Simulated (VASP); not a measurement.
Set up this calculation in VASP 6.6.1, as the native input.

```
Task                   : relaxation of volume and atoms at fixed shape
Functional             : r2SCAN
Potentials or basis    : VASP PAW PBE potentials, release 64 (Bi_d)
Cutoff                 : 600 eV
k mesh                 : 6 × 6 × 6
Occupations            : methfessel-paxton, width 0.05 eV
Spin                   : no spin polarisation
Dipole correction      : no
Further INCAR settings : ALGO = Normal; EDIFF = 1e-06; IBRION = 2; EDIFFG = -0.01; NSW = 60; ISIF = 8
```

The system is Bi.

```
CELL_PARAMETERS angstrom
2.26750 1.30914 3.93800
-2.26750 1.30914 3.93800
0.00000 -2.61828 3.93800
ATOMIC_POSITIONS crystal
Bi 0.23400 0.23400 0.23400
Bi 0.76600 0.76600 0.76600
```

The input as run:

POSCAR

```
Bi
1.0
    2.2675000000      1.3091417400      3.9380000000
   -2.2675000000      1.3091417400      3.9380000000
    0.0000000000     -2.6182834700      3.9380000000
Bi
2
Direct
    0.2339999997      0.2339999997      0.2340000006
    0.7659999990      0.7659999990      0.7660000020
```

INCAR.step1

```
PREC = Accurate ; ENCUT = 600
ISMEAR = 1 ; SIGMA = 0.05
LREAL = F ; LASPH = T
NELM = 100 ; GGA = PE
ALGO = Normal ; EDIFF = 1E-4
LWAVE = T ; LCHARG = F
```

INCAR.step2

```
PREC = Accurate ; ENCUT = 600
EDIFF = 1E-6 ; ISMEAR = 1
SIGMA = 0.05 ; LREAL = F
LASPH = T ; NELM = 100
ALGO = Normal ; ISIF = 8
LWAVE = F ; LCHARG = F
METAGGA = R2SCAN ; LMIXTAU = T
IBRION = 2 ; NSW = 60
EDIFFG = -0.01 ; ISTART = 1
```

KPOINTS

```
regular mesh
0
Gamma
  6 6 6
```

Potentials or basis: VASP PAW PBE potentials, release 64 (Bi_d).

Command:

```console
$ cat potpaw_PBE.64/Bi_d/POTCAR > POTCAR
$ cp INCAR.step1 INCAR
$ mpirun -np 1 vasp_std > vasp.out
$ cp INCAR.step2 INCAR
$ mpirun -np 1 vasp_std > vasp.out
```

Results of the run:

```yaml
Relaxed_volume: 36.27 Å³/atom
Relaxed_cell: a = 4.782 Å, b = 4.782 Å, c = 4.782 Å, α = 57.30°, β = 57.30°, γ = 57.30°
Space_group_after_relaxing_to_0.1_Å: R-3m (No. 166)
Energy_gained_by_relaxing: 5.2 meV/atom
Ionic_steps: 7
Pressure_after_relaxing: 0.0 GPa
Largest_force_after_relaxing: 0.007 eV/Å
```

Caveat: the PAW data sets were made with another functional, which shifts forces and pressure a little.

It took 30 min on 1 thread of Oxide Virtual Turin-like Processor, on a shared host, peak memory 0.25 GiB.
